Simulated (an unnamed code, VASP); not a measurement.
## One calculation of NbN, two programs

```xyz
2
Lattice="0.0000 2.2058 2.2058 2.2058 0.0000 2.2058 2.2058 2.2058 0.0000" Properties=species:S:1:pos:R:3 pbc="T T T"
Nb    2.2058    2.2058    2.2058
N     0.0000    0.0000    0.0000
```

Alike in both runs: task single point; functional r2SCAN; k mesh 24 × 24 × 24; occupations gaussian, width 0.15 eV; no spin polarisation.

```csv
,VASP,unnamed code
version,VASP 6.6.1,unnamed code
potentials or method,"VASP PAW PBE potentials, release 64 (Nb_sv, N)","scalar-relativistic, plane waves, PAW"
plane-wave cutoff (eV),660,500
valence electrons in the cell,18,18
```

```csv
,VASP,unnamed code,unnamed code less VASP
gap on the k mesh at the Fermi level (eV),none,none,-
pressure (GPa),0.0,0.0,-0.02
```

VASP's potentials were made for PBE, not for r2SCAN. A gap of «none» marks a metal or a gap that the smearing closes.

How long it took:

|  | VASP | unnamed code |
| --- | --- | --- |
| wall time | not given | 23 s |
| run on | 1 core | 1 thread |
| processor | virtual AMD Turin | Arm Neoverse V1 |
| launch command | `mpirun -np 1 vasp_std > vasp.out` | `dft run input.yaml --threads 1 --pin off --max-ram 2560MiB --backend cpu --events-out ev --progress --plain --runs-dir out` |

Each time is that of a single run on a host shared with other jobs, which can slow it. A run may also have computed things that aren't shown. The unnamed code was a development build. These times show the scale of the cost.
